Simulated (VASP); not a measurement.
Wanted: the native input for a VASP 6.6.1 run.

- Task: single point
- Functional: r2SCAN
- Potentials or basis: VASP PAW PBE potentials, release 64 (Mg, Se)
- Cutoff: 660 eV
- k mesh: 8 × 8 × 8
- Occupations: gaussian, width 0.05 eV
- Spin: no spin polarisation
- Dipole correction: no
- Further INCAR settings: ALGO = Normal; EDIFF = 1e-06; NBANDS = 11

MgSe:

```
Mg Se
1.0
     0.00000    2.72550    2.72550
     2.72550    0.00000    2.72550
     2.72550    2.72550    0.00000
Mg Se
1 1
Cartesian
  0.0000 0.0000 0.0000
  2.7255 2.7255 2.6130
```

This cell differs from its parent crystal: all Se atoms moved +0.113 Å, as atom 2 towards its neighbour atom 1 (Mg) at 2.725 Å.

The input as run:

POSCAR

```
MgSe
1.0
    0.0000000000      2.7255000000      2.7255000000
    2.7255000000      0.0000000000      2.7255000000
    2.7255000000      2.7255000000      0.0000000000
Mg Se
1 1
Direct
    0.0000000000      0.0000000000      0.0000000000
    0.4793615850      0.4793615850      0.5206384150
```

INCAR.step1

```
SYSTEM = MgSe
  PREC = Accurate
  ENCUT = 660
  ISMEAR = 0
  SIGMA = 0.05
  LREAL = .FALSE.
  LASPH = .TRUE.
  NELM = 120
  NBANDS = 11
  GGA = PE
  ALGO = Normal
  EDIFF = 1E-5
  LWAVE = .TRUE.
  LCHARG = .FALSE.
  GGA_COMPAT = .FALSE.
```

INCAR.step2

```
SYSTEM = MgSe
  PREC = Accurate
  ENCUT = 660
  EDIFF = 1E-6
  ISMEAR = 0
  SIGMA = 0.05
  LREAL = .FALSE.
  LASPH = .TRUE.
  NELM = 120
  ALGO = Normal
  ISIF = 2
  LWAVE = .FALSE.
  LCHARG = .FALSE.
  METAGGA = R2SCAN
  LMIXTAU = .TRUE.
  NBANDS = 11
  ISTART = 1
  GGA_COMPAT = .FALSE.
```

KPOINTS

```
Automatic mesh
0
G
  8 8 8
  0 0 0
```

Potentials or basis: VASP PAW PBE potentials, release 64 (Mg, Se).

Run with:

```sh
$ cat potpaw_PBE.64/Mg/POTCAR potpaw_PBE.64/Se/POTCAR > POTCAR
$ cp INCAR.step1 INCAR
$ mpirun -np 1 vasp_std > vasp.out
$ cp INCAR.step2 INCAR
$ mpirun -np 1 vasp_std > vasp.out
```

It gave:

```json
{
  "Pressure": "0.8 GPa",
  "Largest force": "0.293 eV/Å",
  "Band gap on the k mesh": "2.47 eV, indirect (least direct gap 3.49 eV)"
}
```

Caveat: the cell differs from its parent crystal (all Se atoms moved +0.113 Å, as atom 2 towards its neighbour atom 1 (Mg) at 2.725 Å); the PAW data sets were made with another functional, which shifts forces and pressure a little.

Run time: 65 s on 1 thread of Intel(R) Xeon(R) Platinum 8559C (Emerald Rapids), with other jobs on the host, peak memory 0.21 GiB.
